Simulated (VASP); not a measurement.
# AlB16N16: single point with PBE

AlB16N16, a slab with vacuum:

```
CELL_PARAMETERS angstrom
10.04000 0.00000 0.00000
-5.02000 8.69490 0.00000
0.00000 0.00000 12.00000
ATOMIC_POSITIONS crystal
B 0.99697 0.00021 0.08670
B 0.99655 0.25171 0.08564
B 0.99626 0.50090 0.08039
B 0.99638 0.75060 0.07845
B 0.24631 0.00083 0.07902
B 0.24633 0.25067 0.08232
B 0.24623 0.50095 0.08257
B 0.24626 0.75088 0.08025
B 0.49598 0.00099 0.07786
B 0.49614 0.25081 0.07813
B 0.49616 0.50078 0.08073
B 0.49582 0.75065 0.08278
B 0.74473 0.00109 0.08663
B 0.74582 0.25083 0.07886
B 0.74627 0.50080 0.07827
B 0.74636 0.75046 0.08123
N 0.16327 0.08423 0.08158
N 0.16276 0.33405 0.08424
N 0.16289 0.58408 0.08134
N 0.16297 0.83407 0.07896
N 0.41278 0.08424 0.07729
N 0.41285 0.33425 0.08008
N 0.41282 0.58414 0.08228
N 0.41294 0.83415 0.08061
N 0.66230 0.08448 0.07741
N 0.66283 0.33429 0.07767
N 0.66284 0.58410 0.07933
N 0.66290 0.83395 0.08500
N 0.91271 0.08392 0.09087
N 0.91277 0.33399 0.08195
N 0.91293 0.58397 0.07828
N 0.91291 0.83361 0.07928
Al 0.85009 0.00457 0.30819
```

```yaml
Program: VASP 6.6.1
Task: single point
Functional: PBE
Potentials_or_basis: VASP PAW PBE potentials, release 64 (B, N, Al)
Cutoff: 520 eV
k_mesh: 1 × 1 × 1
Occupations: gaussian, width 0.02 eV
Spin: collinear spin
Dipole_correction: no
Further_INCAR_settings: LREAL = Auto; ALGO = Normal; EDIFF = 1e-06; NBANDS = 92; NELMDL = -8
```

```yaml
Largest_force: 0.061 eV/Å
Net_moment: 1.00 μB per cell
Site_moments: B +0.01, +0.00, -0.00 (each value once); N +0.01, -0.00, +0.00, +0.02 (each value once); Al +0.12 μB
Valence_electrons_inside_the_program's_atomic_spheres: B 2.15, 2.16 (each value once); N 4.02, 4.01, 4.00, 3.99 (each value once); Al 0.76
```

Forces in eV/Å, atoms in the order of the input:
```
B    0.004  0.003  0.004
B    0.003  0.003  0.005
B    0.001 -0.002  0.001
B    0.001 -0.002  0.000
B    0.000  0.000  0.001
B   -0.002 -0.001  0.001
B    0.000 -0.002  0.000
B    0.002 -0.003  0.000
B    0.003 -0.003  0.000
B   -0.001 -0.002 -0.003
B   -0.002 -0.001 -0.002
B   -0.002 -0.002 -0.003
B   -0.003 -0.006  0.010
B    0.000 -0.005  0.000
B   -0.001 -0.002 -0.001
B   -0.005 -0.003 -0.005
N   -0.002 -0.004  0.000
N   -0.003 -0.002 -0.003
N   -0.004 -0.001 -0.001
N   -0.003 -0.002  0.002
N   -0.002 -0.001  0.000
N   -0.001 -0.001  0.000
N   -0.003 -0.001 -0.004
N   -0.003 -0.001 -0.001
N   -0.005  0.006 -0.001
N   -0.001  0.002  0.002
N    0.002 -0.001 -0.003
N    0.001 -0.007 -0.012
N   -0.003 -0.003  0.009
N   -0.003 -0.002  0.000
N   -0.002 -0.001  0.002
N   -0.004 -0.001  0.011
Al   0.037  0.047 -0.011
```

Levels at points of the mesh, in eV from the Fermi level:
Spin up:
```tsv
k point	band 63	band 64	band 65	band 66	band 67	band 68	band 69	band 70
(0.00, 0.00, 0.00)	-4.10	-4.09	-3.94	-0.10	0.36	0.97	1.56	1.59
```
Spin down:
```csv
k point,band 63,band 64,band 65,band 66,band 67,band 68
"(0.00, 0.00, 0.00)",-4.09,-4.07,-3.57,0.54,0.93,1.19
```

It took 24 min on 1 thread of Intel Xeon 8259CL (shared host), peak memory 1.5 GiB.

Caveat: the k points lie up to 0.72 Å⁻¹ apart; there is no dipole correction, which matters where the two faces differ.
